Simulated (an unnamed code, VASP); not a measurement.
## GaAs: VASP beside the unnamed code

```
Ga As
1.0
     4.06206    0.00000    0.00000
     0.00000    5.74461    0.00000
     0.00000    0.00000   18.03100
Ga As
2 2
Direct
  0.00000 0.83780 0.48393
  0.50000 0.33780 0.51607
  0.50000 0.66220 0.42999
  0.00000 0.16220 0.57001
```

Alike in both runs: task single point; functional PBE; k mesh 8 × 5 × 1; occupations fermi-dirac, width 0.02 eV; no spin polarisation.

|  | VASP | unnamed code |
| --- | --- | --- |
| version | VASP 6.6.1 | unnamed code |
| potentials or method | VASP PAW PBE potentials, release 64 (Ga_d, As) | PAW with the unnamed code's default frozen-core files, scalar-relativistic |
| plane-wave cutoff (eV) | 520 | 420 |
| valence electrons in the cell | 36 | 56 |

```tsv
	VASP	unnamed code	unnamed code less VASP
gap on the k mesh at the Fermi level (eV)	1.50	1.51	+0.003
rms of the force components (eV/Å)	0.012	0.000	-0.0118
```

VASP's potentials hold 36 valence electrons a cell and the unnamed code's 56, so a difference there can come from the potentials and not from the codes. The unnamed code's warnings: slab cell height set, structure snapped to symmetry.

How long it took:

- unnamed code: 36 s of wall time on 1 thread of an Arm Neoverse V2, started by `dft run input.yaml --threads 1 --pin off --max-ram 3584MiB --backend cpu --events-out ev --progress --plain --runs-dir out`.

Each run was timed once on a shared host, so it is rough. A time includes anything else that the run computed. The unnamed code was a development build. These times show the scale of the cost.
